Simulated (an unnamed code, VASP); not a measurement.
## GaAs: VASP beside the unnamed code

INCAR

```
PREC     = Accurate       # precision mode
ENCUT    = 520            # plane-wave cutoff, eV
EDIFF    = 1E-7           # SCF threshold, eV
ISMEAR   = -1             # smearing method
SIGMA    = 0.02           # smearing width, eV
LREAL    = F              # projectors in reciprocal space
LASPH    = T              # aspherical terms in the spheres
NELM     = 80             # most SCF steps
ALGO     = Normal         # electronic algorithm
ISIF     = 2              # what is computed and relaxed
LWAVE    = F              # write WAVECAR
LCHARG   = F              # write CHGCAR
GGA      = PE             # functional
NBANDS   = 16             # bands
```

Contents of KPOINTS:

```
Automatic mesh
0
Gamma
  8 8 8
```

The input POSCAR:

```
GaAs
1.0
    0.0825090147      2.8306015573      2.8306015573
    2.8306015573      0.0825090147      2.8306015573
    2.8306015573      2.8306015573      0.0825090147
Ga As
1 1
Direct
    0.0020580243      0.0020580243      0.0020580243
    0.2479419757      0.2479419757      0.2479419757
```

Input for the unnamed code:

```yaml
crystal:
  lattice:
    - [0.0825090147, 2.8306015573, 2.8306015573]
    - [2.8306015573, 0.0825090147, 2.8306015573]
    - [2.8306015573, 2.8306015573, 0.0825090147]
  atoms:
    - { symbol: Ga, position: [0.0020580243, 0.0020580243, 0.0020580243] }
    - { symbol: As, position: [0.2479419757, 0.2479419757, 0.2479419757] }
kpoints:
  mp_grid: { grid: [8, 8, 8] }
  band_path:
    path:
      - [0.0, 0.0, 0.0]
      - [-0.5, -0.5, 0.0]
      - [-0.375, -0.375, 0.25]
      - [-0.375, 0.0, 0.375]
      - [0.0, 0.0, 0.5]
      - [-0.5, -0.25, 0.25]
    npoints: 1
hamiltonian:
  xc: pbe
scf:
  occupations: { method: fermi_dirac, width: 0.02 }
  n_extra_bands: 4
output:
  forces: true
  stress: true
  eigenvalues: true
```

Change from the starting cell: epitaxial_111 strain -3.0%.

Alike in both runs: task single point; functional PBE; k mesh 8 × 8 × 8; occupations fermi-dirac, width 0.02 eV; no spin polarisation.

```csv
,VASP,unnamed code
version,VASP 6.6.1,unnamed code
potentials or method,"VASP PAW PBE potentials, release 64 (Ga_d, As)","plane waves, PAW"
plane-wave cutoff (eV),520,420
valence electrons in the cell,18,28
```

VASP gave:

```
pressure (GPa)                                                : 6.9
traceless stress, the component that is largest in VASP (GPa) : -1.82
rms of the force components (eV/Å)                            : 0.021
```

Q: What did the unnamed code give for the same quantities?

A: Pressure (GPa): 6.7; traceless stress, the component that is largest in VASP (GPa): -1.82; rms of the force components (eV/Å): 0.020.

Atom by atom the forces differ by 0.001 eV/Å (rms over components). The functional is the same, so the differences come from potentials, cutoffs and numerics. VASP's potentials hold 18 valence electrons a cell and the unnamed code's 28, so a difference there can come from the potentials and not from the codes.

Cost of the runs:

|  | VASP | unnamed code |
| --- | --- | --- |
| wall time | not given | 2 s |
| run on | 1 core | 2 threads |
| processor | Intel Xeon 8259CL | AMD EPYC 7R13 (Zen 3) |
| launch command | `mpirun -np 1 vasp_std > vasp.out` | `dft run input.yaml --threads 2 --pin off --max-ram 29491MiB --backend cpu --events-out ev --progress --plain --runs-dir out` |

Each run was timed once on a shared host, so it is rough. A run may also have computed things that aren't shown. The unnamed code was a development build. These times show the scale of the cost.
